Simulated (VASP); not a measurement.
# Ta3Si3N (P1) in VASP: relaxation of cell and atoms with PBE

Aim: the relaxation of cell and atoms of Ta3Si3N with PBE.

All numbers are computed with VASP 6.6.1; they aren't measurements. Logs are shortened: lines on timing, memory, paths and dates and some standing lists are left out, and cuts for length are marked.

**1. The cell of the first run**

The typed cell holds 7 atoms: a = 4.865 Å, b = 4.796 Å, c = 4.857 Å, α = 105.90°, β = 104.52°, γ = 107.11°.

**2. Relaxation of cell and atoms, PBE**

Contents of INCAR:

```
  PREC = Accurate
  ENCUT = 600
  EDIFF = 1E-7
  ISMEAR = 0
  SIGMA = 0.2
  LREAL = False
  LASPH = True
  NELM = 100
  ALGO = Normal
  ISIF = 3
  LWAVE = False
  LCHARG = False
  GGA = PE
  IBRION = 2
  NSW = 80
  EDIFFG = -0.025
```

Contents of KPOINTS:

```
Automatic mesh
0
Gamma
  6 6 6
```

Contents of POSCAR:

```
Ta3Si3N
1.0
    3.9069149644      2.1856810866      1.9036988362
   -3.8641033586      2.1945551776      1.8051471900
    0.0290909912     -4.4521855639      1.9398266784
Ta Si N
3 3 1
Direct
    0.1815079372      0.5702125616      0.5632497069
    0.5447961698      0.5370129314      0.1588122101
    0.5569953219      0.1779321696      0.5706377693
    0.0481447815      0.7171376519      0.0489772185
    0.0433886772      0.0308855613      0.7098414570
    0.7044256204      0.0398801435      0.0449916407
    0.1744571061      0.1806545949      0.1572056117
```

Potentials or basis: VASP PAW PBE potentials, release 64 (Ta_pv, Si, N).

Command:

```console
$ cat potpaw_PBE.64/Ta_pv/POTCAR potpaw_PBE.64/Si/POTCAR potpaw_PBE.64/N/POTCAR > POTCAR
$ mpirun -np 1 vasp_std > vasp.out
```

OUTCAR:

```text
PREC = Accurate
   ENCUT = 600
   EDIFF = 1E-7
   ISMEAR = 0
   LREAL = False
   LASPH = True
   NELM = 100
   ISIF = 3
   GGA = PE
   IBRION = 2
   NSW = 80
   EDIFFG = -0.025

 ion  position               nearest neighbor table
   1  0.182  0.570  0.563-   7 2.30   5 2.47   4 2.57   4 2.75   6 2.79   5 2.81   6 2.88   3 2.93
                             2 2.96   3 2.98   2 3.06   3 3.08   2 3.16
   2  0.545  0.537  0.159-   7 2.08   6 2.56   4 2.59   6 2.68   5 2.75   4 2.78   5 2.92   3 2.93
                             1 2.96   3 2.98   1 3.06   3 3.15   1 3.16
   3  0.557  0.178  0.571-   7 2.38   6 2.56   5 2.64   5 2.70   6 2.78   4 2.83   4 2.84   2 2.93
                             1 2.93   2 2.98   1 2.98   1 3.08   2 3.15
   4  0.048  0.717  0.049-   7 2.00   5 2.52   1 2.57   2 2.59   6 2.59   1 2.75   2 2.78   3 2.83
                             3 2.84   6 3.12
   5  0.043  0.031  0.710-   7 1.96   1 2.47   4 2.52   6 2.59   3 2.64   3 2.70   2 2.75   1 2.81
                             2 2.92
   6  0.704  0.040  0.045-   7 2.06   3 2.56   2 2.56   4 2.59   5 2.59   2 2.68   3 2.78   1 2.79
                             1 2.88   4 3.12
   7  0.174  0.181  0.157-   5 1.96   4 2.00   6 2.06   2 2.08   1 2.30   3 2.38

  LATTYP: Found a triclinic cell.
 ALAT       =     5.9499473787
 B/A-ratio  =     1.5485846567
 C/A-ratio  =     1.7452342312
 COS(alpha) =     0.0019600192
 COS(beta)  =     0.4300928862
 COS(gamma) =     0.8873470296

  Lattice vectors:

 A1 = (  -3.9360059556,   2.2665044773,  -3.8435255146)
 A2 = (  -7.8001093142,   4.4610596549,  -2.0383783246)
 A3 = (   3.7631097704,   2.3295796860,  -9.3936465730)

Analysis of symmetry for initial positions (statically):
=====================================================================
 Subroutine PRICEL returns:
 Original cell was already a primitive cell.

 Routine SETGRP: Setting up the symmetry group for a
 triclinic supercell.

 Subroutine GETGRP returns: Found  1 space group operations
 (whereof  1 operations were pure point group operations)
 out of a pool of  2 trial point group operations.

The static configuration has the point symmetry C_1 .

Analysis of symmetry for dynamics (positions and initial velocities):
=====================================================================
 Subroutine PRICEL returns:
 Original cell was already a primitive cell.

 Routine SETGRP: Setting up the symmetry group for a
 triclinic supercell.

 Subroutine GETGRP returns: Found  1 space group operations
 (whereof  1 operations were pure point group operations)
[... 135 lines left out ...]
  Thomas-Fermi vector in A             =   2.442341
   LORBIT       =      0    0 simple, 1 ext, 2 COOP (PROOUT), +10 PAW based schemes
   GGA     = PE    functional components
   LHFCALC =     F    Hartree Fock is set to
   AEXX    =    0.0000 exact exchange contribution
   IVDW    =     0    specifies the selected vdW correction
   LEPSILON=     F    determine dielectric tensor
   LRPA    =     F    only Hartree local field effects (RPA)
 conjugate gradient relaxation of ions
 non-spin polarized calculation
 Gauss-broadening in eV      SIGMA  =   0.20
  energy-cutoff  :      600.00
  volume of cell :       97.16
 maximum number of plane-waves:      3257
   NGX = 19   NGY = 19   NGZ = 19

--------------------------------------- Ionic step        1  -------------------------------------------

 number of electron      50.0000002 magnetization

 Free energy of the ion-electron system (eV)
  ---------------------------------------------------
  ext. energy  EPLUGINS =         0.00000000
  ---------------------------------------------------
  free energy    TOTEN  =       -62.25664348 eV

  energy without entropy =      -62.22591768  energy(sigma->0) =      -62.24128058

------------------------ aborting loop because EDIFF is reached ----------------------------------------

  FORCE on cell =-STRESS in cart. coord.  units (eV):
  Direction    XX          YY          ZZ          XY          YZ          ZX
  --------------------------------------------------------------------------------------
  -------------------------------------------------------------------------------------
  Total        3.9901616      5.7097998      2.3324338      0.1499268      2.5613692     -2.2898630
  in kB       65.7992464     94.1567177     38.4626991      2.4723490     42.2379284    -37.7606902
  external PRESSURE =      66.1395544 kB  Pullay stress =       0.0000000 kB
[... 104 lines left out ...]
  FREE ENERGIE OF THE ION-ELECTRON SYSTEM (eV)
  ---------------------------------------------------
  free  energy   TOTEN  =       -62.6212074394 eV

  energy  without entropy=      -62.5915807173  energy(sigma->0) =      -62.60639408

[... ionic steps 4 to 13 ...]

--------------------------------------- Ionic step       14  -------------------------------------------

 number of electron      49.9999999 magnetization

------------------------ aborting loop because EDIFF is reached ----------------------------------------
[... 77 lines left out ...]
--------------------------------------- Ionic step       16  -------------------------------------------

 number of electron      49.9999998 magnetization

 Free energy of the ion-electron system (eV)
  ---------------------------------------------------
  ext. energy  EPLUGINS =         0.00000000
  ---------------------------------------------------
  free energy    TOTEN  =       -62.73668695 eV

  energy without entropy =      -62.71119533  energy(sigma->0) =      -62.72394114

 E-fermi :   8.2578     XC(G=0): -12.2105

 val. band max:        8.2295284935   @ k =   0.5000   0.5000   0.5000
 cond. band min:       8.3040258264   @ k =   0.5000   0.5000   0.5000
 fundamental gap:      0.0744973328
 Fermi energy:         8.2577514298

 k-point     1 :       0.0000    0.0000    0.0000
  band No.  band energies     occupation
      1     -26.3345      2.00000
      2     -26.2230      2.00000
      3     -26.2226      2.00000
      4     -26.0826      2.00000
      5     -26.0513      2.00000
      6     -26.0509      2.00000
[... 781 lines left out ...]
     29      10.7917      0.00000
     30      11.2194      0.00000

 [... further k-points ...]

------------------------ aborting loop because EDIFF is reached ----------------------------------------

  FORCE on cell =-STRESS in cart. coord.  units (eV):
  Direction    XX          YY          ZZ          XY          YZ          ZX
  --------------------------------------------------------------------------------------
  -------------------------------------------------------------------------------------
  Total        0.0524973      0.0618083      0.0549230     -0.0117141      0.0056313      0.0125584
  in kB        0.8460780      0.9961406      0.8851719     -0.1887912      0.0907576      0.2023993
  external PRESSURE =       0.9091302 kB  Pullay stress =       0.0000000 kB
[... 22 lines left out ...]
  FREE ENERGIE OF THE ION-ELECTRON SYSTEM (eV)
  ---------------------------------------------------
  free  energy   TOTEN  =       -62.7366869523 eV

  energy  without entropy=      -62.7111953261  energy(sigma->0) =      -62.72394114

 reached required accuracy - stopping structural energy minimisation
```

OSZICAR:

```text
N       E                     dE             d eps       ncg     rms          rms(c)
DAV:   1     0.420794612226E+03    0.42079E+03   -0.28718E+04  6720   0.183E+03
DAV:   2    -0.398454077136E+02   -0.46064E+03   -0.44987E+03  7502   0.462E+02
DAV:   3    -0.650483424061E+02   -0.25203E+02   -0.24544E+02  8760   0.932E+01
[... 177 lines left out ...]
DAV:   4    -0.627366860684E+02    0.18428E-05   -0.96860E-06  8414   0.200E-02    0.624E-03
DAV:   5    -0.627366865425E+02   -0.47404E-06   -0.22601E-06  8114   0.844E-03    0.353E-03
DAV:   6    -0.627366867161E+02   -0.17363E-06   -0.28415E-07  6720   0.405E-03    0.218E-03
DAV:   7    -0.627366869071E+02   -0.19100E-06   -0.76722E-08  5178   0.218E-03    0.779E-04
DAV:   8    -0.627366869523E+02   -0.45237E-07   -0.24734E-08  4794   0.131E-03
  16 F= -.62736687E+02 E0= -.62723941E+02  d E =-.114270E-03
```

It took 81 min on 1 thread of Intel Xeon Platinum 8259CL at 2.50GHz (Skylake/Cascade Lake), shared host; peak memory 0.54 GiB.

Results:

| Quantity | Value |
| --- | --- |
| Free energy | -62.7367 eV |
| Relaxed volume | 14.20 Å³/atom |
| Relaxed cell | a = 4.879 Å, b = 4.879 Å, c = 4.879 Å, α = 105.92°, β = 105.93°, γ = 105.93° |
| Space group after relaxing (to 0.1 Å) | R3m (No. 160) |
| Energy gained by relaxing | 68.6 meV/atom |
| Ionic steps | 16 |
| Pressure after relaxing | 0.1 GPa |
| Largest force after relaxing | 0.014 eV/Å |
| Band gap on the k mesh | zero (bands 25 and 26 overlap by 0.02 eV) |

Forces in eV/Å, atoms in the order of the input:
```
Ta   0.001  0.006 -0.001
Ta   0.002  0.012 -0.001
Ta  -0.001 -0.005 -0.002
Si   0.002  0.005 -0.003
Si  -0.002 -0.009 -0.001
Si  -0.006  0.000 -0.002
N    0.003 -0.009  0.011
```

The path:
```csv
step,energy change (eV),largest force (eV/Å),pressure (GPa),volume (Å³)
1,0.0000,2.1979,6.61,97.16
2,-0.1976,0.8447,-10.90,105.37
3,-0.3646,0.7236,-4.96,101.82
4,-0.4258,0.7769,3.79,97.67
5,-0.4565,0.4413,0.35,99.13
6,-0.4717,0.1430,0.22,99.24
7,-0.4732,0.1708,0.19,99.29
8,-0.4769,0.0975,-0.30,99.53
9,-0.4774,0.0859,-0.54,99.66
10,-0.4785,0.0811,0.60,99.13
11,-0.4787,0.0636,0.25,99.29
12,-0.4796,0.0491,0.03,99.40
13,-0.4796,0.0535,0.00,99.42
14,-0.4799,0.0295,-0.03,99.44
15,-0.4799,0.0284,-0.04,99.46
16,-0.4800,0.0142,0.09,99.41
```

Final structure:
```
CELL_PARAMETERS angstrom
3.89458 2.24859 1.89151
-3.89449 2.24813 1.89289
-0.00020 -4.49706 1.89187
ATOMIC_POSITIONS crystal
Ta 0.16827 0.55115 0.55129
Ta 0.55113 0.55123 0.16857
Ta 0.55125 0.16839 0.55113
Si 0.04841 0.70714 0.04863
Si 0.04860 0.04849 0.70692
Si 0.70732 0.04849 0.04851
N 0.17873 0.17883 0.17866
```

Caveat: spin-orbit coupling is left out, which moves the levels of the heavy elements.

The gap in the log of VASP goes by the Fermi energy; the results here count the filled bands.